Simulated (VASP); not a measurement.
# S (P4_2/mnm) in VASP: notebook, part 2 of 2

VASP 6.6.1. The steps go on from the part before.

### 4 Single point, PBE

File INCAR:

```
ALGO     = Normal         # electronic algorithm
EDIFF    = 1E-6           # SCF threshold, eV
ENCUT    = 500            # plane-wave cutoff, eV
GGA      = PE             # functional
GGA_COMPAT= F            
ISIF     = 2              # what is computed and relaxed
ISMEAR   = 1              # smearing method
LASPH    = T              # aspherical terms in the spheres
LCHARG   = T              # write CHGCAR
LELF     = T              # ELF
LREAL    = F              # projectors in reciprocal space
LVHAR    = T            
LWAVE    = F              # write WAVECAR
NBANDS   = 20             # bands
NELM     = 120            # most SCF steps
PREC     = Accurate       # precision mode
SIGMA    = 0.06802846561497 # smearing width, eV
```

File KPOINTS:

```
k-points
0
Gamma
  4 4 6
```

File POSCAR:

```
S
1.0
    5.6780537900      0.0000000000      0.0000000000
    0.0000000000      5.6780537900      0.0000000000
    0.0000000000      0.0000000000      2.9496155800
S
4
Direct
    0.8833913800      0.8833913800      0.5000000000
    0.1166086200      0.1166086200      0.5000000000
    0.3833913800      0.6166086200      0.0000000000
    0.6166086200      0.3833913800      0.0000000000
```

Potentials or basis: VASP PAW PBE potentials, release 64 (S).

Started as:

```bash
cat potpaw_PBE.64/S/POTCAR > POTCAR
mpirun -np 1 vasp_std > vasp.out
```

OUTCAR:

```text
EDIFF = 1E-6
   ENCUT = 500
   GGA = PE
   ISIF = 2
   ISMEAR = 1
   LASPH = T
   LREAL = F
   NELM = 120
   PREC = Accurate

 ion  position               nearest neighbor table
   1  0.883  0.883  0.500-   2 1.87
   2  0.117  0.117  0.500-   1 1.87
   3  0.383  0.617  0.000-   4 1.87
   4  0.617  0.383  0.000-   3 1.87

  LATTYP: Found a simple tetragonal cell.
 ALAT       =     5.6780537900
 C/A-ratio  =     0.5194765124

  Lattice vectors:

 A1 = (   5.6780537900,   0.0000000000,   0.0000000000)
 A2 = (   0.0000000000,   5.6780537900,   0.0000000000)
 A3 = (   0.0000000000,   0.0000000000,   2.9496155800)

Analysis of symmetry for initial positions (statically):
=====================================================================
 Subroutine PRICEL returns:
 Original cell was already a primitive cell.

 Routine SETGRP: Setting up the symmetry group for a
 simple tetragonal supercell.

 Subroutine GETGRP returns: Found 16 space group operations
 (whereof  8 operations were pure point group operations)
 out of a pool of 16 trial point group operations.

The static configuration has the point symmetry D_2h.
 The point group associated with its full space group is D_4h.

Analysis of symmetry for dynamics (positions and initial velocities):
=====================================================================
 Subroutine PRICEL returns:
 Original cell was already a primitive cell.

 Routine SETGRP: Setting up the symmetry group for a
 simple tetragonal supercell.

 Subroutine GETGRP returns: Found 16 space group operations
 (whereof  8 operations were pure point group operations)
 out of a pool of 16 trial point group operations.

The dynamic configuration has the point symmetry D_2h.
 The point group associated with its full space group is D_4h.

 Subroutine INISYM returns: Found 16 space group operations
 (whereof  8 operations are pure point group operations),
 and found     1 'primitive' translations

----------------------------------------------------------------------------------------

                                     Primitive cell

  volume of cell :      95.0965

  direct lattice vectors                    reciprocal lattice vectors
     5.678053790  0.000000000  0.000000000     0.176116683  0.000000000  0.000000000
     0.000000000  5.678053790  0.000000000     0.000000000  0.176116683  0.000000000
     0.000000000  0.000000000  2.949615580     0.000000000  0.000000000  0.339027230

  length of vectors
     5.678053790  5.678053790  2.949615580     0.176116683  0.176116683  0.339027230

  position of ions in fractional coordinates (direct lattice)
     0.883391380  0.883391380  0.500000000
     0.116608620  0.116608620  0.500000000
     0.383391380  0.616608620  0.000000000
     0.616608620  0.383391380  0.000000000

  ion indices of the primitive-cell ions
   primitive index   ion index
                 1           1
                 2           2
                 3           3
                 4           4

----------------------------------------------------------------------------------------

 KPOINTS: k-points

Automatic generation of k-mesh.
 Grid dimensions read from file:
 generate k-points for:    4    4    6

 Generating k-lattice:

  Cartesian coordinates                     Fractional coordinates (reciprocal lattice)
     0.044029171  0.000000000  0.000000000     0.250000000  0.000000000  0.000000000
     0.000000000  0.044029171  0.000000000     0.000000000  0.250000000  0.000000000
     0.000000000  0.000000000  0.056504538     0.000000000  0.000000000  0.166666667

  Length of vectors
     0.044029171  0.044029171  0.056504538

  Shift w.r.t. Gamma in fractional coordinates (k-lattice)
     0.000000000  0.000000000  0.000000000

 Subroutine IBZKPT returns following result:
 ===========================================

 Found     24 irreducible k-points:

 Following reciprocal coordinates:
            Coordinates               Weight
  0.000000  0.000000  0.000000      1.000000
  0.250000  0.000000  0.000000      4.000000
  0.500000  0.000000  0.000000      2.000000
  0.250000  0.250000  0.000000      4.000000
  0.500000  0.250000  0.000000      4.000000
  0.500000  0.500000  0.000000      1.000000
[... 16 lines left out ...]
  0.500000  0.250000  0.500000      4.000000
  0.500000  0.500000  0.500000      1.000000
   k-points           NKPTS =     24   k-points in BZ     NKDIM =     24   number of bands    NBANDS=     20
   number of dos      NEDOS =    301   number of ions     NIONS =      4
   total plane-waves  NPLWV =  42336
   dimension x,y,z NGX =    42 NGY =   42 NGZ =   24
   dimension x,y,z NGXF=    84 NGYF=   84 NGZF=   48
   ions per type =               4
   NGX,Y,Z   is equivalent  to a cutoff of  12.30, 12.30, 13.53 a.u.
   NGXF,Y,Z  is equivalent  to a cutoff of  24.59, 24.59, 27.05 a.u.
 SYSTEM =  unknown system
   PREC   = accura    normal or accurate (medium, high low for compatibility)
   ISTART =      0    job   : 0-new  1-cont  2-samecut
   ICHARG =      2    charge: 1-file 2-atom 10-const
   ISPIN  =      1    spin polarized calculation?
   LNONCOLLINEAR =      F non collinear calculations
   LSORBIT =      F    spin-orbit coupling
   LASPH  =      T    aspherical Exc in radial PAW
   ENCUT  =  500.0 eV  36.75 Ry    6.06 a.u.  10.35 10.35  5.38*2*pi/ulx,y,z
   NELM   =    120;   NELMIN=  2; NELMDL= -5     # of ELM steps
   EDIFF  = 0.1E-05   stopping-criterion for ELM
   LREAL  =      F    real-space projection
   EDIFFG = 0.1E-04   stopping-criterion for IOM
   NSW    =      0    number of steps for IOM
   IBRION =     -1    ionic relax: 0-MD 1-quasi-New 2-CG
   NFREE  =      0    steps in history (QN), initial steepest desc. (CG)
   ISIF   =      2    stress and relaxation
   ISYM   =      2    0-nonsym 1-usesym 2-fastsym
   POTIM  = 0.5000    time-step for ionic-motion
   TEBEG  =    0.0;   TEEND  =   0.0 temperature during run
   PSTRESS=    0.0 pullay stress
   NELECT =      24.0000    total number of electrons
   NUPDOWN=      -1.0000    fix difference up-down
   EMIN   =  10.00;   EMAX   =-10.00  energy-range for DOS
   EFERMI =   0.00;   METHOD = LEGACY
   ISMEAR =     1;   SIGMA  =   0.07  broadening in eV -4-tet -1-fermi 0-gaus
   EFERMI_NEDOS =   21; number of points for ismear=-14 and -15
   IALGO  =     38    algorithm
   IMIX   =      4    mixing-type and parameters
     AMIX     =   0.40;   BMIX     =  1.00
     AMIX_MAG =   1.60;   BMIX_MAG =  1.00
  volume/ion in A,a.u.               =      23.77       160.44
  Fermi-wavevector in a.u.,A,eV,Ry     =   1.034563  1.955041 14.562607  1.070321
  Thomas-Fermi vector in A             =   2.168865
   LORBIT       =      0    0 simple, 1 ext, 2 COOP (PROOUT), +10 PAW based schemes
   GGA     = PE    functional components
   LHFCALC =     F    Hartree Fock is set to
   AEXX    =    0.0000 exact exchange contribution
   IVDW    =     0    specifies the selected vdW correction
   LEPSILON=     F    determine dielectric tensor
   LRPA    =     F    only Hartree local field effects (RPA)
 non-spin polarized calculation
 Methfessel and Paxton  Order N= 1 SIGMA  =   0.07
  energy-cutoff  :      500.00
  volume of cell :       95.10
 maximum number of plane-waves:      2439
 NGX is ok and might be reduce to    42

 number of electron      23.9999999 magnetization

 Free energy of the ion-electron system (eV)
  ---------------------------------------------------
  ext. energy  EPLUGINS =         0.00000000
  ---------------------------------------------------
  free energy    TOTEN  =       -15.24556270 eV

  energy without entropy =      -15.24636106  energy(sigma->0) =      -15.24582882

 E-fermi :   3.2415     XC(G=0):  -8.8056

 val. band max:        3.2078282457   @ k =   0.5000   0.0000   0.3333
 cond. band min:       3.2916374530   @ k =   0.2500   0.2500   0.0000
 fundamental gap:      0.0838092073
 Fermi energy:         3.2414819244

 k-point     1 :       0.0000    0.0000    0.0000
  band No.  band energies     occupation
      1     -13.5514      2.00000
      2     -12.9954      2.00000
      3      -7.7190      2.00000
      4      -7.7190      2.00000
      5      -2.3722      2.00000
      6      -1.9086      2.00000
[... 12 lines left out ...]
     19      10.8859      0.00000
[... 513 lines left out ...]
      4      -6.4331      2.00000
      5      -3.0577      2.00000
      6      -3.0577      2.00000
[... 12 lines left out ...]
     19      10.9103      0.00000
     20      10.9103      0.00000

------------------------ aborting loop because EDIFF is reached ----------------------------------------

  FORCE on cell =-STRESS in cart. coord.  units (eV):
  Direction    XX          YY          ZZ          XY          YZ          ZX
  --------------------------------------------------------------------------------------
  -------------------------------------------------------------------------------------
  Total        1.4432307      1.4432307      0.1945987      0.0000000      0.0000000      0.0000000
  in kB       24.3154272     24.3154272      3.2785819      0.0000000      0.0000000      0.0000000
  external PRESSURE =      17.3031455 kB  Pullay stress =       0.0000000 kB

 VOLUME and BASIS-vectors are now :
 -----------------------------------------------------------------------------
  energy-cutoff  :      500.00
  volume of cell :       95.10
      direct lattice vectors                 reciprocal lattice vectors
     5.678053790  0.000000000  0.000000000     0.176116683  0.000000000  0.000000000
     0.000000000  5.678053790  0.000000000     0.000000000  0.176116683  0.000000000
     0.000000000  0.000000000  2.949615580     0.000000000  0.000000000  0.339027230

 POSITION                                       TOTAL-FORCE (eV/Angst)
 -----------------------------------------------------------------------------------
      5.01594      5.01594      1.47481        -0.398960     -0.398960      0.000000
      0.66211      0.66211      1.47481         0.398960      0.398960     -0.000000
      2.17692      3.50114      0.00000        -0.398960      0.398960     -0.000000
      3.50114      2.17692      0.00000         0.398960     -0.398960      0.000000
 -----------------------------------------------------------------------------------
    total drift:                                0.000000      0.000000     -0.000000

  FREE ENERGIE OF THE ION-ELECTRON SYSTEM (eV)
  ---------------------------------------------------
  free  energy   TOTEN  =       -15.2455626998 eV

  energy  without entropy=      -15.2463610560  energy(sigma->0) =      -15.24582882
```

Wall time 32 s (1 thread of Intel Xeon Platinum 8259CL at 2.50GHz (Skylake/Cascade Lake), shared host); peak memory 0.19 GiB.

What came out:

```
Free energy            : -15.2456 eV
Pressure               : 1.7 GPa
Largest force          : 0.564 eV/Å
Band gap on the k mesh : zero (bands 12 and 13 overlap by 1.98 eV)
```

Forces on the atoms (eV/Å):
```
S   -0.399 -0.399  0.000
S    0.399  0.399  0.000
S   -0.399  0.399  0.000
S    0.399 -0.399  0.000
```

Levels at points of the mesh, in eV from the Fermi level:
| k point | band 9 | band 10 | band 11 | band 12 | band 13 | band 14 | band 15 | band 16 |
| --- | --- | --- | --- | --- | --- | --- | --- | --- |
| (0.00, 0.00, 0.00) | -2.55 | -1.35 | -0.86 | 0.74 | 2.56 | 2.56 | 4.56 | 4.56 |
| (0.50, 0.00, 0.00) | -1.12 | -1.12 | -0.86 | -0.86 | 2.56 | 2.56 | 3.26 | 3.26 |
| (0.50, 0.50, 0.00) | -1.10 | -1.10 | -0.57 | -0.57 | 2.52 | 2.52 | 4.32 | 4.32 |
| (0.00, 0.00, 0.50) | -3.70 | -3.70 | -2.02 | -2.02 | -0.10 | -0.10 | 3.90 | 3.90 |
| (0.50, 0.00, 0.50) | -3.47 | -3.47 | -2.44 | -2.44 | 0.26 | 0.26 | 5.15 | 5.15 |
| (0.50, 0.50, 0.50) | -4.10 | -4.10 | -1.72 | -1.72 | 0.45 | 0.45 | 3.94 | 3.94 |

Caveat: this functional lacks dispersion, which holds the molecules together, so the pressure and a relaxed volume are unreliable.

### 5 Overview

```tsv
level	k mesh	smearing	gap on the mesh (eV)	pressure (GPa)	largest force (eV/Å)
PBE	4 × 3 × 2	gaussian 0.1 eV	none	3.5	0.17
PBE+D4	4 × 4 × 6	fermi-dirac 0.1 eV	none	0.1	0.59
PBE	4 × 4 × 6	methfessel-paxton 0.0680285 eV	none	1.7	0.56
```

Alike in all rows: task single point; potentials or basis VASP PAW PBE potentials, release 64 (S); no spin polarisation; cell as given; cutoff (eV) 500.

Caveats: some runs use coarse meshes; this functional lacks dispersion, which holds the molecules together, so the pressure and a relaxed volume are unreliable (at least some runs).

Absolute energies hang on the potentials; compare differences alone.

The gap in the log of VASP goes by the Fermi energy; the results here count the filled bands.